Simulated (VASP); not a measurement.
**S: relaxation of cell and atoms with PBEsol**

Crystal: S.

```
S
1.0
     3.24276    0.00000    0.00000
    -1.62138    2.80831    0.00000
     0.00000    0.00000    3.51659
S
2
Cartesian
  0.0000 1.8722 0.8791
  1.6214 0.9361 2.6374
```

This isn't the form of S at room conditions, which is orthorhombic, of S8 rings.

```
Program                : VASP 6.6.1
Task                   : relaxation of cell and atoms
Functional             : PBEsol
Potentials or basis    : VASP PAW PBE potentials, release 64 (S)
Cutoff                 : 600 eV
k mesh                 : 21 × 21 × 16
Occupations            : gaussian, width 0.1 eV
Spin                   : no spin polarisation
Dipole correction      : no
Further INCAR settings : ALGO = Normal; EDIFF = 1e-07; IBRION = 2; EDIFFG = -0.01; NSW = 100; ISIF = 3
```

The relaxed volume is 16.08 Å³/atom, the relaxed cell is a = 3.270 Å, b = 3.270 Å, c = 3.474 Å, α = 90.00°, β = 90.00°, γ = 120.00° and the space group after relaxing (to 0.1 Å) is P6_3/mmc (No. 194). The energy gained by relaxing is 1.4 meV/atom. The ionic steps are 4 and the pressure after relaxing is 0.1 GPa. The band gap on the k mesh is zero (bands 6 and 7 overlap by 2.32 eV).

The path:
```tsv
step	energy change (eV)	largest force (eV/Å)	pressure (GPa)	volume (Å³)
1	0.0000	0.0000	-0.21	32.02
2	-0.0018	0.0000	0.39	31.93
3	-0.0020	0.0000	0.66	31.88
4	-0.0027	0.0000	0.06	32.16
```

Final structure:
```
CELL_PARAMETERS angstrom
3.26976 0.00000 0.00000
-1.63488 2.83169 0.00000
0.00000 0.00000 3.47352
ATOMIC_POSITIONS crystal
S 0.33333 0.66667 0.25000
S 0.66667 0.33333 0.75000
```

Levels at points of the mesh, in eV from the Fermi level:
| k point | band 2 | band 3 | band 4 | band 5 | band 6 | band 7 | band 8 | band 9 | band 10 |
| --- | --- | --- | --- | --- | --- | --- | --- | --- | --- |
| (0.00, 0.00, 0.00) | -8.99 | -5.89 | -2.63 | -2.63 | 0.85 | 0.85 | 3.84 | 3.95 | 8.99 |
| (0.00, 0.00, 0.50) | -14.74 | -0.73 | -0.73 | -0.73 | -0.73 | -0.39 | -0.39 | 8.10 | 8.10 |

Run time: 2.3 min on 1 thread of Intel(R) Xeon(R) 6975P-C (Granite Rapids), with other jobs on the host, peak memory 0.26 GiB.

Caveat: the PAW data sets were made with another functional, which shifts forces and pressure a little.
